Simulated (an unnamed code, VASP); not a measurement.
## HPbNO4 in VASP and in the unnamed code

The input INCAR:

```
  PREC = Accurate
  ENCUT = 520
  EDIFF = 1E-6
  ISMEAR = -1
  SIGMA = 0.05
  LREAL = False
  LASPH = True
  NELM = 60
  ALGO = Normal
  ISIF = 2
  LWAVE = False
  LCHARG = False
  GGA = PE
  NBANDS = 31
```

Contents of KPOINTS:

```
regular mesh
0
Gamma
  5 4 4
```

File POSCAR:

```
HPbNO4
1.0
    3.9296286021      0.1466611084      0.0918875076
   -0.2581659666      5.6353796773      0.1679404280
   -0.4914227920     -1.9649978314      5.8324402475
H Pb N O
1 1 1 4
Direct
    0.1091300000      0.6571800000      0.5446300000
    0.6102900000      0.5212700000      0.1510000000
    0.9158000000      0.9626300000      0.9586700000
    0.0138400000      0.1363900000      0.8808400000
    0.7239800000      0.0105700000      0.1285800000
    0.0038900000      0.7373200000      0.8704300000
    0.1192700000      0.5932400000      0.3765100000
```

input.yaml

```yaml
crystal:
  lattice:
    - [3.9296286021, 0.1466611084, 0.0918875076]
    - [-0.2581659666, 5.6353796773, 0.167940428]
    - [-0.491422792, -1.9649978314, 5.8324402475]
  atoms:
    - { symbol: H, position: [0.10913, 0.65718, 0.54463] }
    - { symbol: Pb, position: [0.61029, 0.52127, 0.151] }
    - { symbol: "N", position: [0.9158, 0.96263, 0.95867] }
    - { symbol: O, position: [0.01384, 0.13639, 0.88084] }
    - { symbol: O, position: [0.72398, 0.01057, 0.12858] }
    - { symbol: O, position: [0.00389, 0.73732, 0.87043] }
    - { symbol: O, position: [0.11927, 0.59324, 0.37651] }
kpoints:
  mp_grid: { grid: [5, 4, 4] }
scf:
  occupations: { method: fermi_dirac, width: 0.05 }
hamiltonian:
  xc: pbe
  pseudopotentials: { kind: all_electron, lapw: { basis_error: 0.003 } }
output:
  forces: true
  stress: true
  eigenvalues: true
```

Change from the starting cell: volume scaled by 1.06.

Alike in both runs: task single point; functional PBE; k mesh 5 × 4 × 4; occupations fermi-dirac, width 0.05 eV; no spin polarisation.

```csv
,VASP,unnamed code
version,VASP 6.6.1,unnamed code
potentials or method,"VASP PAW PBE potentials, release 64 (H, Pb_d, N, O), cutoff 520 eV","all-electron LAPW, scalar-relativistic"
```

```csv
,VASP,unnamed code,unnamed code less VASP
gap on the k mesh at the Fermi level (eV),3.05,3.08,+0.026
least direct gap on the mesh (eV),3.13,3.16,+0.028
pressure (GPa),-3.5,-4.0,-0.46
"traceless stress, the component that is largest in VASP (GPa)",1.47,1.88,+0.412
rms of the force components (eV/Å),0.447,0.585,+0.1388
```

Atom by atom the forces differ by 0.143 eV/Å (rms over components). The unnamed code ran all-electron here, and VASP with PAW potentials.

Neither program's run includes spin-orbit coupling.

Run times:

- unnamed code: 56 s of wall time on 8 threads of an Intel Xeon Platinum 8488C (Sapphire Rapids), started by `dft run input.yaml --threads 8 --pin off --max-ram 24576MiB --backend cpu --events-out ev --progress --plain --runs-dir out`.

Each run was timed once on a shared host, so it is rough. A run may also have computed things that aren't shown. The unnamed code was a development build. These times show the scale of the cost.
